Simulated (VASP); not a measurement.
# GeSO in VASP: a series of runs, part 2 of 2

VASP 6.6.1. Earlier steps stand in the parts before.

### Step 4. Single point, PBE

This run uses another cell than the first one.

Contents of INCAR:

```
SYSTEM = GeSO
PREC = Accurate ; ENCUT = 520
EDIFF = 1E-7 ; ISMEAR = -1
SIGMA = 0.02 ; LREAL = .FALSE.
LASPH = .TRUE. ; NELM = 80
ALGO = Normal ; ISIF = 2
LWAVE = .FALSE. ; LCHARG = .TRUE.
LDIPOL = .TRUE. ; IDIPOL = 3
DIPOL = 0.5 0.5 0.310 ; GGA = PE
LELF = .TRUE. ; LVHAR = .TRUE.
LVACPOTAV = .TRUE. ; NBANDS = 20
```

Contents of KPOINTS:

```
regular mesh
0
G
  12 12 1
  0 0 0
```

Contents of POSCAR:

```
GeSO
1.0
    3.0884564732      0.0000000000      0.0000000000
   -1.5442282366      2.6746817643      0.0000000000
    0.0000000000      0.0000000000     29.0143240024
Ge O S
1 1 1
Direct
    0.3333333333      0.6666666667      0.3161502629
    0.6666666667      0.3333333333      0.3524214481
    0.6666666667      0.3333333333      0.2620031320
```

Launch:

```bash
$ cat potpaw_PBE.64/Ge_d/POTCAR potpaw_PBE.64/O/POTCAR potpaw_PBE.64/S/POTCAR > POTCAR
$ mpirun -np 1 vasp_std > vasp.out
```

Wall time 1.8 min (1 thread of Intel Xeon Platinum 8488C (Sapphire Rapids), shared host); peak memory 0.37 GiB.

It converged, with:

| Property | Result |
| --- | --- |
| Free energy | -14.1854 eV |
| Largest force | 0.623 eV/Å |
| Band gap on the k mesh | zero (bands 13 and 14 overlap by 0.17 eV) |
| Work function of the upper face | 6.41 eV |
| Work function of the lower face | 5.15 eV |

Forces on the atoms (eV/Å):
```
Ge   0.000  0.000  0.253
O    0.000  0.000  0.370
S    0.000  0.000 -0.623
```

Levels at points of the mesh, in eV from the Fermi level:
```tsv
k point	band 11	band 12	band 13	band 14	band 15	band 16
(0.00, 0.00, 0.00)	-2.71	-0.61	0.16	0.16	4.53	5.33
(0.50, 0.00, 0.00)	-4.71	-1.54	-1.47	0.21	2.12	5.04
```

### Step 5. Single point, LDA

This run uses another cell than the first one.

Contents of INCAR:

```
SYSTEM = GeSO
  ALGO = Normal
  DIPOL = 0.5 0.5 0.310
  EDIFF = 1E-7
  ENCUT = 520
  IDIPOL = 3
  ISIF = 2
  ISMEAR = -1
  LASPH = .True.
  LCHARG = .False.
  LDIPOL = .True.
  LREAL = .False.
  LWAVE = .False.
  NBANDS = 20
  NELM = 60
  PREC = Accurate
  SIGMA = 0.02
```

Contents of KPOINTS:

```
k-points
0
Gamma
  12 12 1
  0 0 0
```

POSCAR is that of step 4.

Potentials or basis: VASP PAW LDA potentials, release 64 (Ge_d, O, S).

Launch:

```bash
$ cat potpaw_LDA.64/Ge_d/POTCAR potpaw_LDA.64/O/POTCAR potpaw_LDA.64/S/POTCAR > POTCAR
$ mpirun -np 1 vasp_std > vasp.out
```

OUTCAR:

```text
SYSTEM = GeSO
   EDIFF = 1E-7
   ENCUT = 520
   ISIF = 2
   ISMEAR = -1
   LASPH = .True.
   LREAL = .False.
   NELM = 60
   PREC = Accurate

 ion  position               nearest neighbor table
   1  0.333  0.667  0.316-   2 2.07   2 2.07   2 2.07   3 2.38   3 2.38   3 2.38
   2  0.667  0.333  0.352-   1 2.07   1 2.07   1 2.07
   3  0.667  0.333  0.262-   1 2.38   1 2.38   1 2.38

  LATTYP: Found a hexagonal cell.
 ALAT       =     3.0884564732
 C/A-ratio  =     9.3944416100

  Lattice vectors:

 A1 = (   3.0884564732,   0.0000000000,   0.0000000000)
 A2 = (  -1.5442282366,   2.6746817643,   0.0000000000)
 A3 = (   0.0000000000,   0.0000000000,  29.0143240024)

Analysis of symmetry for initial positions (statically):
=====================================================================
 Subroutine PRICEL returns:
 Original cell was already a primitive cell.

 Routine SETGRP: Setting up the symmetry group for a
 hexagonal supercell.

 Subroutine GETGRP returns: Found  6 space group operations
 (whereof  6 operations were pure point group operations)
 out of a pool of 24 trial point group operations.

[... 163 lines left out ...]
 cond. band min:      -3.9228062990   @ k =   0.0833  -0.0000   0.0000
 fundamental gap:      0.0363557528
 Fermi energy:        -3.9328748994

 k-point     1 :       0.0000    0.0000    0.0000
  band No.  band energies     occupation
      1     -29.9570      2.00000
      2     -29.9570      2.00000
      3     -29.8902      2.00000
      4     -29.8625      2.00000
      5     -29.8625      2.00000
      6     -23.7587      2.00000
[... 426 lines left out ...]
     19       6.2453      0.00000
     20       7.4167      0.00000

------------------------ aborting loop because EDIFF is reached ----------------------------------------

 vacuum level on the upper side and lower side of the slab       (xc-potential included)         0.615        -0.753

  FORCE on cell =-STRESS in cart. coord.  units (eV):
  Direction    XX          YY          ZZ          XY          YZ          ZX
  --------------------------------------------------------------------------------------
  -------------------------------------------------------------------------------------
  Total       -0.9776537     -0.9776537      0.0553478     -0.0000000      0.0000000      0.0000000
  in kB       -6.5353611     -6.5353611      0.3699857     -0.0000000      0.0000000      0.0000000
  external PRESSURE =      -4.2335788 kB  Pullay stress =       0.0000000 kB

 VOLUME and BASIS-vectors are now :
 -----------------------------------------------------------------------------
  energy-cutoff  :      520.00
  volume of cell :      239.68
      direct lattice vectors                 reciprocal lattice vectors
     3.088456473  0.000000000  0.000000000     0.323786334  0.186938127  0.000000000
    -1.544228237  2.674681764  0.000000000     0.000000000  0.373876254  0.000000000
     0.000000000  0.000000000 29.014324002     0.000000000  0.000000000  0.034465735

 POSITION                                       TOTAL-FORCE (eV/Angst)
 -----------------------------------------------------------------------------------
     -0.00000      1.78312      9.17289        -0.000000     -0.000000      0.505335
      1.54423      0.89156     10.22527        -0.000000     -0.000000     -0.267157
      1.54423      0.89156      7.60184         0.000000      0.000000     -0.238178
 -----------------------------------------------------------------------------------
    total drift:                               -0.000000      0.000000      0.000524

  FREE ENERGIE OF THE ION-ELECTRON SYSTEM (eV)
  ---------------------------------------------------
  free  energy   TOTEN  =       -16.2568662561 eV

  energy  without entropy=      -16.2548826021  energy(sigma->0) =      -16.25587443

 vacuum level on the upper side and lower side of the slab         2.803         1.402
```

OSZICAR:

```text
N       E                     dE             d eps       ncg     rms          rms(c)
DAV:   1     0.228035404051E+03    0.22804E+03   -0.11811E+04   824   0.133E+03
DAV:   2     0.161155192156E+02   -0.21192E+03   -0.20265E+03  1032   0.300E+02
DAV:   3    -0.167329711555E+02   -0.32848E+02   -0.32388E+02  1016   0.128E+02
DAV:   4    -0.178714299854E+02   -0.11385E+01   -0.11369E+01  1104   0.293E+01
[... 16 lines left out ...]
DAV:  21    -0.162568645768E+02   -0.18183E-05   -0.55364E-08   888   0.138E-03    0.351E-04
DAV:  22    -0.162568654784E+02   -0.90155E-06   -0.12196E-08   788   0.616E-04    0.269E-04
DAV:  23    -0.162568659378E+02   -0.45945E-06   -0.38623E-09   752   0.344E-04    0.208E-04
DAV:  24    -0.162568662165E+02   -0.27872E-06   -0.41758E-09   716   0.269E-04    0.827E-05
DAV:  25    -0.162568662561E+02   -0.39568E-07   -0.28332E-10   684   0.165E-04
   1 F= -.16256866E+02 E0= -.16255874E+02  d E =-.198365E-02
```

Wall time 97 s (1 thread of Intel Xeon Platinum 8488C (Sapphire Rapids), shared host); peak memory 0.32 GiB.

Results:

```yaml
Free_energy: -16.2569 eV
Largest_force: 0.505 eV/Å
Band_gap_on_the_k_mesh: zero (bands 13 and 14 overlap by 0.17 eV)
```

Forces in eV/Å, atoms in the order of the input:
```
Ge   0.000  0.000  0.505
O    0.000  0.000 -0.267
S    0.000  0.000 -0.238
```

### Step 6. Single point, PBE

This run uses another cell than the first one.

Contents of INCAR:

```
PREC = Accurate
ENCUT = 520
EDIFF = 1E-6
ISMEAR = -1
SIGMA = 0.02
LREAL = F
LASPH = T
NELM = 60
ALGO = Normal
ISIF = 2
LWAVE = F
LCHARG = F
LDIPOL = T
IDIPOL = 3
DIPOL = 0.5 0.5 0.310
GGA = PE
NBANDS = 20
```

Contents of KPOINTS:

```
regular mesh
0
Gamma
  12 12 1
```

Contents of POSCAR:

```
GeSO
1.0
    3.1187156318      0.0000000000      0.0000000000
   -1.5593578159      2.7008869643      0.0000000000
    0.0000000000      0.0000000000     29.0143240024
Ge O S
1 1 1
Direct
    0.3333333333      0.6666666667      0.3167606862
    0.6666666667      0.3333333333      0.3529237531
    0.6666666667      0.3333333333      0.2608904036
```

Potentials or basis: VASP PAW PBE potentials, release 64 (Ge_d, O, S).

Launch:

```bash
$ cat potpaw_PBE.64/Ge_d/POTCAR potpaw_PBE.64/O/POTCAR potpaw_PBE.64/S/POTCAR > POTCAR
$ mpirun -np 1 vasp_std > vasp.out
```

Wall time 92 s (1 thread of Intel Xeon Platinum 8488C (Sapphire Rapids), shared host); peak memory 0.37 GiB.

The run converged. Its results:

| Item | Value |
| --- | --- |
| Free energy | -14.2118 eV |
| Largest force | 0.055 eV/Å |
| Band gap on the k mesh | zero (bands 13 and 14 overlap by 0.16 eV) |

Forces on the atoms (eV/Å):
```
Ge   0.000  0.000 -0.055
O    0.000  0.000  0.039
S    0.000  0.000  0.015
```

Levels at points of the mesh, in eV from the Fermi level:
```tsv
k point	band 11	band 12	band 13	band 14	band 15	band 16
(0.00, 0.00, 0.00)	-2.71	-0.77	0.20	0.20	4.49	5.26
(0.50, 0.00, 0.00)	-4.66	-1.58	-1.38	0.06	2.07	4.98
```

### Step 7. Summary

```tsv
level	potentials or basis	cell	gap on the mesh (eV)	largest force (eV/Å)
LDA	VASP PAW LDA potentials, release 64 (Ge_d, O, S)	a = 3.047, b = 3.047, c = 29.014 Å, angles 90.0, 90.0, 120.0°, 3 atoms, atomic positions A	none	0.07
PBEsol	VASP PAW PBE potentials, release 64 (Ge_d, O, S)	a = 3.075, b = 3.075, c = 29.014 Å, angles 90.0, 90.0, 120.0°, 3 atoms, atomic positions B	none	0.04
PBE	VASP PAW PBE potentials, release 64 (Ge_d, O, S)	a = 3.088, b = 3.088, c = 29.014 Å, angles 90.0, 90.0, 120.0°, 3 atoms, atomic positions C	none	0.62
LDA	VASP PAW LDA potentials, release 64 (Ge_d, O, S)	a = 3.088, b = 3.088, c = 29.014 Å, angles 90.0, 90.0, 120.0°, 3 atoms, atomic positions C	none	0.51
PBE	VASP PAW PBE potentials, release 64 (Ge_d, O, S)	a = 3.119, b = 3.119, c = 29.014 Å, angles 90.0, 90.0, 120.0°, 3 atoms, atomic positions D	none	0.05
```

Alike in all rows: task single point; no spin polarisation; k mesh 12 × 12 × 1; cutoff (eV) 520; smearing fermi-dirac 0.02 eV.

Caveats: the PAW data sets were made with another functional, which shifts forces and pressure a little (at least some runs).

Absolute energies hang on the potentials; compare differences alone.

The gap in the log of VASP goes by the Fermi energy; the results here count the filled bands.